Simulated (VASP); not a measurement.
# BaTiO3 (Amm2) in VASP: notebook

BaTiO3 is run at these levels: PBE+D3(BJ); tasks: single point, relaxation of cell and atoms.

All numbers are computed with VASP 6.6.1; they aren't measurements. Logs are shortened: lines on timing, memory, paths and dates and some standing lists are left out, and cuts for length are marked.

### 1 The cell of the first run

It takes space group Amm2 (No. 38, orthorhombic). The conventional cell has a = 3.983 Å, b = 5.725 Å, c = 5.751 Å, α = 90.00°, β = 90.00°, γ = 90.00°. Ba (site symmetry mm2) has 12 O at 2.79 to 2.96 Å and 8 Ti at 3.43 to 3.57 Å within 3.7 Å. Ti (site symmetry mm2) has 6 O at 1.87 to 2.19 Å within 2.5 Å. Within 2.5 Å of O (site symmetry m) lie 2 Ti at 1.87 to 2.19 Å. Within 2.6 Å of O (site symmetry mm2) lie 2 Ti at 2.00 Å.

### 2 Single point, PBE+D3(BJ)

INCAR

```
SYSTEM = BaTiO3
  ALGO = Normal
  EDIFF = 1E-6
  ENCUT = 600
  GGA = PE
  GGA_COMPAT = .FALSE.
  ISIF = 2
  ISMEAR = 0
  IVDW = 12
  LASPH = .TRUE.
  LCHARG = .FALSE.
  LREAL = .FALSE.
  LWAVE = .FALSE.
  NBANDS = 28
  NELM = 120
  PREC = Accurate
  SIGMA = 0.1
```

KPOINTS

```
k-points
0
G
  4 4 4
  0 0 0
```

POSCAR

```
BaTiO3
1.0
    3.9833338700      0.0000000000      0.0000000000
    0.0000000000      2.8625951100      2.8753395300
    0.0000000000     -2.8625951100      2.8753395300
Ba Ti O
1 1 3
Direct
    0.0000000000      0.0034138500      0.0034138500
    0.5000000000      0.5185038200      0.5185038200
    0.5000000000      0.9784256700      0.4913519000
    0.5000000000      0.4913519000      0.9784256700
    0.0000000000      0.4882047600      0.4882047600
```

Potentials or basis: VASP PAW PBE potentials, release 64 (Ba_sv, Ti_sv, O).

Launch:

```
$ cat potpaw_PBE.64/Ba_sv/POTCAR potpaw_PBE.64/Ti_sv/POTCAR potpaw_PBE.64/O/POTCAR > POTCAR
$ mpirun -np 1 vasp_std > vasp.out
```

OUTCAR:

```text
SYSTEM = BaTiO3
   EDIFF = 1E-6
   ENCUT = 600
   GGA = PE
   ISIF = 2
   ISMEAR = 0
   IVDW = 12
   LASPH = .TRUE.
   LREAL = .FALSE.
   NELM = 120
   PREC = Accurate
 IVDW          = 12

 ion  position               nearest neighbor table
   1  0.000  0.003  0.003-   5 2.79   4 2.81   3 2.81   3 2.81   4 2.81   5 2.86   5 2.86   4 2.88
                             3 2.88   3 2.88   4 2.88   5 2.96   2 3.43   2 3.43   2 3.49   2 3.49
   2  0.500  0.519  0.519-   3 1.87   4 1.87   5 2.00   5 2.00   3 2.19   4 2.19   1 3.43   1 3.43
                             1 3.49   1 3.49   1 3.49   1 3.49   1 3.57   1 3.57
   3  0.500  0.978  0.491-   2 1.87   2 2.19   1 2.81   1 2.81   1 2.88   1 2.88
   4  0.500  0.491  0.978-   2 1.87   2 2.19   1 2.81   1 2.81   1 2.88   1 2.88
   5  0.000  0.488  0.488-   2 2.00   2 2.00   1 2.79   1 2.86   1 2.86   1 2.96

  LATTYP: Found a base centered orthorhombic cell.
 ALAT       =     5.7251902200
 B/A-ratio  =     1.0044520512
 C/A-ratio  =     0.6957557246

  Lattice vectors:

 A1 = (   0.0000000000,   2.8625951100,  -2.8753395300)
 A2 = (   0.0000000000,   2.8625951100,   2.8753395300)
 A3 = (   3.9833338700,   0.0000000000,   0.0000000000)

Analysis of symmetry for initial positions (statically):
=====================================================================
 Subroutine PRICEL returns:
 Original cell was already a primitive cell.

 Routine SETGRP: Setting up the symmetry group for a
 base centered orthorhombic supercell.

 Subroutine GETGRP returns: Found  4 space group operations
 (whereof  4 operations were pure point group operations)
 out of a pool of  8 trial point group operations.

The static configuration has the point symmetry C_2v.

Analysis of symmetry for dynamics (positions and initial velocities):
=====================================================================
 Subroutine PRICEL returns:
 Original cell was already a primitive cell.

 Routine SETGRP: Setting up the symmetry group for a
 base centered orthorhombic supercell.

 Subroutine GETGRP returns: Found  4 space group operations
 (whereof  4 operations were pure point group operations)
 out of a pool of  8 trial point group operations.

The dynamic configuration has the point symmetry C_2v.

 Subroutine INISYM returns: Found  4 space group operations
 (whereof  4 operations are pure point group operations),
 and found     1 'primitive' translations

----------------------------------------------------------------------------------------

                                     Primitive cell

  volume of cell :      65.5731

  direct lattice vectors                    reciprocal lattice vectors
     3.983333870  0.000000000  0.000000000     0.251045991  0.000000000  0.000000000
     0.000000000  2.862595110  2.875339530     0.000000000  0.174666686  0.173892507
     0.000000000 -2.862595110  2.875339530     0.000000000 -0.174666686  0.173892507

  length of vectors
     3.983333870  4.057342502  4.057342502     0.251045991  0.246469177  0.246469177

  position of ions in fractional coordinates (direct lattice)
     0.000000000  0.003413850  0.003413850
     0.500000000  0.518503820  0.518503820
     0.500000000  0.978425670  0.491351900
     0.500000000  0.491351900  0.978425670
     0.000000000  0.488204760  0.488204760

  ion indices of the primitive-cell ions
   primitive index   ion index
                 1           1
                 2           2
                 3           3
                 4           4
                 5           5

----------------------------------------------------------------------------------------

 KPOINTS: k-points

Automatic generation of k-mesh.
 Grid dimensions read from file:
 generate k-points for:    4    4    4

 Generating k-lattice:

  Cartesian coordinates                     Fractional coordinates (reciprocal lattice)
     0.062761498  0.000000000  0.000000000     0.250000000  0.000000000  0.000000000
     0.000000000  0.043666671  0.043473127     0.000000000  0.250000000  0.000000000
     0.000000000 -0.043666671  0.043473127     0.000000000  0.000000000  0.250000000

  Length of vectors
     0.062761498  0.061617294  0.061617294

  Shift w.r.t. Gamma in fractional coordinates (k-lattice)
     0.000000000  0.000000000  0.000000000

 Subroutine IBZKPT returns following result:
 ===========================================

 Found     21 irreducible k-points:

 Following reciprocal coordinates:
            Coordinates               Weight
  0.000000  0.000000  0.000000      1.000000
  0.250000  0.000000  0.000000      2.000000
  0.500000  0.000000  0.000000      1.000000
  0.000000  0.250000 -0.000000      4.000000
  0.250000  0.250000 -0.000000      8.000000
  0.500000  0.250000 -0.000000      4.000000
[... 13 lines left out ...]
  0.250000  0.500000  0.500000      2.000000
  0.500000  0.500000  0.500000      1.000000
[... 68 lines left out ...]

 val. band max:        3.6604767516   @ k =   0.5000   0.5000   0.5000
 cond. band min:       5.8087860825   @ k =   0.0000   0.0000   0.0000
 fundamental gap:      2.1483093309
 Fermi energy:         4.0785222794

 k-point     1 :       0.0000    0.0000    0.0000
  band No.  band energies     occupation
      1     -52.7859      2.00000
      2     -29.0458      2.00000
      3     -29.0446      2.00000
      4     -28.9911      2.00000
      5     -21.2493      2.00000
      6     -13.1756      2.00000
[... 20 lines left out ...]
     27       8.7716      0.00000
     28      10.7454      0.00000

 k-point     2 :       0.2500    0.0000    0.0000
  band No.  band energies     occupation
      1     -52.7853      2.00000
      2     -29.0448      2.00000
      3     -29.0436      2.00000
      4     -29.0186      2.00000
      5     -21.1925      2.00000
      6     -13.2359      2.00000
[... 20 lines left out ...]
     27       9.7610      0.00000
     28      11.8870      0.00000

 k-point     3 :       0.5000    0.0000    0.0000
  band No.  band energies     occupation
      1     -52.7848      2.00000
      2     -29.0458      2.00000
      3     -29.0436      2.00000
      4     -29.0425      2.00000
      5     -21.1342      2.00000
      6     -13.3763      2.00000
[... 20 lines left out ...]
     27      11.1707      0.00000
     28      11.7476      0.00000

 k-point     4 :       0.0000    0.2500   -0.0000
  band No.  band energies     occupation
      1     -52.7855      2.00000
      2     -29.0676      2.00000
      3     -29.0443      2.00000
      4     -28.9903      2.00000
      5     -21.1995      2.00000
      6     -13.2314      2.00000
[... 20 lines left out ...]
     27       9.7907      0.00000
     28      11.9395      0.00000

 k-point     5 :       0.2500    0.2500   -0.0000
  band No.  band energies     occupation
      1     -52.7849      2.00000
      2     -29.0662      2.00000
      3     -29.0433      2.00000
      4     -29.0174      2.00000
      5     -21.1517      2.00000
      6     -13.1342      2.00000
[... 20 lines left out ...]
     27      10.7745      0.00000
     28      12.0378      0.00000

 k-point     6 :       0.5000    0.2500   -0.0000
  band No.  band energies     occupation
      1     -52.7844      2.00000
      2     -29.0647      2.00000
      3     -29.0443      2.00000
      4     -29.0422      2.00000
      5     -21.1028      2.00000
      6     -13.1369      2.00000
[... 370 lines left out ...]
      5     -21.0730      2.00000
      6     -12.8983      2.00000
[... 20 lines left out ...]
     27      11.6004      0.00000
     28      11.8850      0.00000

 k-point    19 :       0.0000    0.5000    0.5000
  band No.  band energies     occupation
      1     -52.7842      2.00000
      2     -29.0872      2.00000
      3     -29.0862      2.00000
      4     -28.9879      2.00000
      5     -21.0832      2.00000
      6     -12.7816      2.00000
[... 20 lines left out ...]
     27      11.5455      0.00000
     28      13.3515      0.00000

 k-point    20 :       0.2500    0.5000    0.5000
  band No.  band energies     occupation
      1     -52.7837      2.00000
      2     -29.0859      2.00000
      3     -29.0849      2.00000
      4     -29.0144      2.00000
      5     -21.0491      2.00000
      6     -12.5202      2.00000
[... 20 lines left out ...]
     27      11.6527      0.00000
     28      11.9255      0.00000

 k-point    21 :       0.5000    0.5000    0.5000
  band No.  band energies     occupation
      1     -52.7832      2.00000
      2     -29.0845      2.00000
      3     -29.0837      2.00000
      4     -29.0408      2.00000
      5     -21.0146      2.00000
      6     -12.3588      2.00000
[... 20 lines left out ...]
     27      11.4352      0.00000
     28      11.5021      0.00000

------------------------ aborting loop because EDIFF is reached ----------------------------------------

 Edisp (eV)   -1.29499

 E8    (eV) :    -0.5889

  FORCE on cell =-STRESS in cart. coord.  units (eV):
  Direction    XX          YY          ZZ          XY          YZ          ZX
  --------------------------------------------------------------------------------------
  -------------------------------------------------------------------------------------
  Total      -0.19072    -0.10938    -0.12061     0.00000     0.00000     0.00000
  in kB      -4.66004    -2.67260    -2.94695     0.00000     0.00000     0.00000
  external pressure =       -3.43 kB  Pullay stress =        0.00 kB

 VOLUME and BASIS-vectors are now :
 -----------------------------------------------------------------------------
  energy-cutoff  :      600.00
  volume of cell :       65.57
      direct lattice vectors                 reciprocal lattice vectors
     3.983333870  0.000000000  0.000000000     0.251045991  0.000000000  0.000000000
     0.000000000  2.862595110  2.875339530     0.000000000  0.174666686  0.173892507
     0.000000000 -2.862595110  2.875339530     0.000000000 -0.174666686  0.173892507

 POSITION                                       TOTAL-FORCE (eV/Angst)
 -----------------------------------------------------------------------------------
      0.00000      0.00000      0.01963         0.000000      0.000000      0.019177
      1.99167      0.00000      2.98175         0.000000      0.000000      0.130225
      1.99167      1.39429      4.22611         0.000000      0.032904     -0.041423
      1.99167     -1.39429      4.22611         0.000000     -0.032904     -0.041423
      0.00000      0.00000      2.80751         0.000000      0.000000     -0.066556
 -----------------------------------------------------------------------------------
    total drift:                                0.000000     -0.000000     -0.000326

  FREE ENERGIE OF THE ION-ELECTRON SYSTEM (eV)
  ---------------------------------------------------
  free  energy   TOTEN  =       -41.3320042383 eV

  energy  without entropy=      -41.3320042382  energy(sigma->0) =      -41.33200424
```

Wall time 67 s (1 thread of Oxide Virtual Turin-like, shared host); peak memory 0.18 GiB.

Results:

```
Free energy                : -41.3320 eV
Pressure                   : -0.3 GPa
Largest force              : 0.130 eV/Å
Band gap on the k mesh     : 2.15 eV (least direct gap 2.57 eV)
Dispersion energy per atom : -0.259 eV
```

Forces on the atoms (eV/Å):
```
Ba   0.000  0.000  0.019
Ti   0.000  0.000  0.130
O    0.000  0.033 -0.041
O    0.000 -0.033 -0.041
O    0.000  0.000 -0.067
```

Stress tensor (GPa, compression positive):
```
-0.47  0.00  0.00
 0.00 -0.27  0.00
 0.00  0.00 -0.29
```

Levels at points of the mesh, in eV from the valence-band top:
| k point | band 17 | band 18 | band 19 | band 20 | band 21 | band 22 | band 23 | band 24 |
| --- | --- | --- | --- | --- | --- | --- | --- | --- |
| (0.00, 0.00, 0.00) | -1.10 | -0.52 | -0.50 | -0.42 | 2.15 | 2.34 | 2.42 | 4.24 |
| (0.50, 0.00, 0.00) | -1.66 | -1.56 | -1.16 | -1.04 | 2.52 | 3.60 | 3.76 | 4.23 |
| (0.00, 0.50, 0.00) | -1.84 | -1.68 | -0.94 | -0.79 | 2.36 | 3.64 | 3.66 | 4.23 |
| (0.50, 0.50, 0.00) | -1.71 | -0.95 | -0.92 | -0.08 | 3.69 | 3.70 | 4.04 | 4.74 |
| (0.00, 0.50, 0.50) | -1.64 | -0.93 | -0.86 | -0.25 | 3.64 | 3.68 | 3.97 | 4.99 |
| (0.50, 0.50, 0.50) | -2.41 | -0.17 | -0.02 | 0.00 | 4.18 | 4.21 | 4.32 | 6.40 |

Caveat: spin-orbit coupling is left out, which moves the levels of the heavy elements. A k mesh can miss the band edges.

### 3 Single point, PBE+D3(BJ)

This run uses another cell than the first one, of 12.97 Å³/atom.

INCAR

```
PREC = Accurate
ENCUT = 600
EDIFF = 1E-6
ISMEAR = 0
SIGMA = 0.02
LREAL = False
LASPH = True
NELM = 120
ALGO = Normal
ISIF = 2
LWAVE = False
LCHARG = False
GGA = PE
IVDW = 12
NBANDS = 28
GGA_COMPAT = False
```

KPOINTS

```
Automatic mesh
0
Gamma
  8 8 8
```

POSCAR

```
BaTiO3
1.0
    3.9646891591      0.0000000000      0.0000000000
    0.0000000000      2.8527680402      2.8678357461
    0.0000000000     -2.8527680402      2.8678357461
Ba Ti O
1 1 3
Direct
    0.0000000000      0.0049989242      0.0049989242
    0.5000000000      0.5195504656      0.5195504656
    0.5000000000      0.9787085400      0.4900176575
    0.5000000000      0.4900176575      0.9787085400
    0.0000000000      0.4866244128      0.4866244128
```

Potentials or basis: VASP PAW PBE potentials, release 64 (Ba_sv, Ti_sv, O).

Launch:

```
$ cat potpaw_PBE.64/Ba_sv/POTCAR potpaw_PBE.64/Ti_sv/POTCAR potpaw_PBE.64/O/POTCAR > POTCAR
$ mpirun -np 1 vasp_std > vasp.out
```

Run time: 4.5 min. Hardware: 1 thread of Oxide Virtual Turin-like, shared host; peak memory 0.33 GiB.

The run converged. Its results:

* Free energy: -41.3314 eV
* Pressure: 1.5 GPa
* Largest force: 0.073 eV/Å
* Band gap on the k mesh: 2.20 eV (least direct gap 2.63 eV)
* Dispersion energy per atom: -0.262 eV

Forces on the atoms (eV/Å):
```
Ba   0.000  0.000 -0.040
Ti   0.000  0.000 -0.073
O    0.000  0.027  0.047
O    0.000 -0.027  0.047
O    0.000  0.000  0.020
```

Levels at points of the mesh, in eV from the valence-band top:
```
           k point  band 17  band 18  band 19  band 20  band 21  band 22  band 23  band 24
(0.00, 0.00, 0.00)    -1.13    -0.55    -0.51    -0.43     2.20     2.42     2.49     4.35
(0.50, 0.00, 0.00)    -1.70    -1.56    -1.19    -1.06     2.60     3.65     3.84     4.33
(0.00, 0.50, 0.00)    -1.86    -1.70    -0.96    -0.79     2.43     3.71     3.73     4.34
(0.50, 0.50, 0.00)    -1.70    -0.95    -0.92    -0.09     3.75     3.77     4.11     4.82
(0.00, 0.50, 0.50)    -1.62    -0.93    -0.86    -0.27     3.71     3.76     4.03     5.11
(0.50, 0.50, 0.50)    -2.39    -0.19    -0.02     0.00     4.23     4.28     4.40     6.43
```

Caveat: spin-orbit coupling is left out, which moves the levels of the heavy elements.

### 4 Relaxation of cell and atoms, PBE+D3(BJ)

INCAR

```
ALGO = Normal
EDIFF = 1E-7
EDIFFG = -0.002
ENCUT = 600
GGA = PE
GGA_COMPAT = F
IBRION = 2
ISIF = 3
ISMEAR = 0
IVDW = 12
LASPH = T
LCHARG = F
LREAL = F
LWAVE = F
NELM = 120
NELMIN = 4
NSW = 100
PREC = Accurate
SIGMA = 0.02
```

KPOINTS

```
k-points
0
Gamma
  8 8 8
```

POSCAR

```
BaTiO3
1.0
    3.9833338700      0.0000000000      0.0000000000
    0.0000000000      2.8625951100      2.8753395300
    0.0000000000     -2.8625951100      2.8753395300
Ba Ti O
1 1 3
Direct
    0.0000000000      0.0034138500      0.0034138500
    0.5000000000      0.5185038200      0.5185038200
    0.5000000000      0.9784256700      0.4913519000
    0.5000000000      0.4913519000      0.9784256700
    0.0000000000      0.4882047600      0.4882047600
```

Launch:

```
$ cat potpaw_PBE.64/Ba_sv/POTCAR potpaw_PBE.64/Ti_sv/POTCAR potpaw_PBE.64/O/POTCAR > POTCAR
$ mpirun -np 1 vasp_std > vasp.out
```

It took 22 min on 1 thread of Oxide Virtual Turin-like, shared host; peak memory 0.32 GiB.

Results (log left out):

```yaml
Free_energy: -41.3359 eV
Relaxed_volume: 13.10 Å³/atom
Relaxed_cell: a = 3.976 Å, b = 4.059 Å, c = 4.059 Å, α = 89.70°, β = 90.00°, γ = 90.00°
Space_group_after_relaxing_to_0.1_Å: Amm2 (No. 38)
Energy_gained_by_relaxing: 0.1 meV/atom
Ionic_steps: 12
Pressure_after_relaxing: 0.0 GPa
Band_gap_on_the_k_mesh: 2.19 eV (least direct gap 2.62 eV)
Dispersion_energy_per_atom: -0.259 eV
```

Step by step:
```csv
step,energy change (eV),largest force (eV/Å),pressure (GPa),volume (Å³)
1,0.0000,0.0678,-0.35,65.57
2,-0.0003,0.0373,0.37,65.30
3,-0.0004,0.0344,0.16,65.39
4,-0.0006,0.0156,0.06,65.42
5,-0.0006,0.0170,0.02,65.43
6,-0.0006,0.0121,0.01,65.45
7,-0.0006,0.0058,-0.01,65.49
8,-0.0007,0.0020,0.01,65.50
9,-0.0007,0.0031,0.02,65.50
10,-0.0007,0.0035,-0.03,65.52
11,-0.0007,0.0024,-0.01,65.51
12,-0.0007,0.0010,-0.01,65.51
```

Final structure:
```
Ba Ti O
1.0
     3.97609    0.00000    0.00000
     0.00000    2.86271    2.87780
     0.00000   -2.86271    2.87780
Ba Ti O
1 1 3
Direct
  0.00000 0.00435 0.00435
  0.50000 0.51977 0.51977
  0.50000 0.97828 0.49044
  0.50000 0.49044 0.97828
  0.00000 0.48707 0.48707
```

Levels at points of the mesh, in eV from the valence-band top:
```
           k point  band 17  band 18  band 19  band 20  band 21  band 22  band 23  band 24
(0.00, 0.00, 0.00)    -1.11    -0.55    -0.52    -0.44     2.19     2.40     2.47     4.29
(0.50, 0.00, 0.00)    -1.67    -1.55    -1.20    -1.06     2.58     3.61     3.80     4.27
(0.00, 0.50, 0.00)    -1.84    -1.68    -0.96    -0.79     2.41     3.67     3.69     4.28
(0.50, 0.50, 0.00)    -1.71    -0.96    -0.93    -0.08     3.71     3.73     4.06     4.75
(0.00, 0.50, 0.50)    -1.63    -0.94    -0.86    -0.27     3.66     3.72     3.98     5.04
(0.50, 0.50, 0.50)    -2.40    -0.19    -0.02     0.00     4.18     4.22     4.34     6.38
```

Caveat: spin-orbit coupling is left out, which moves the levels of the heavy elements. A k mesh can miss the band edges.

### 5 Summary

```csv
task,cell,k mesh,smearing,gap on the mesh (eV),pressure (GPa),largest force (eV/Å)
single point,"a = 3.983, b = 4.057, c = 4.057 Å, angles 89.7, 90.0, 90.0°, 5 atoms, atomic positions A",4 × 4 × 4,gaussian 0.1 eV,2.15,-0.3,0.13
single point,"a = 3.965, b = 4.045, c = 4.045 Å, angles 89.7, 90.0, 90.0°, 5 atoms, atomic positions B",8 × 8 × 8,gaussian 0.02 eV,2.20,1.5,0.07
relaxation of cell and atoms,"relaxed from a = 3.983, b = 4.057, c = 4.057 Å, angles 89.7, 90.0, 90.0°, 5 atoms, atomic positions A",8 × 8 × 8,gaussian 0.02 eV,2.19,0.0,-
```

Alike in all rows: level PBE+D3(BJ); potentials or basis VASP PAW PBE potentials, release 64 (Ba_sv, Ti_sv, O); no spin polarisation; cutoff (eV) 600.

Caveats: spin-orbit coupling is left out, which moves the levels of the heavy elements.

Absolute energies hang on the potentials; compare differences alone.
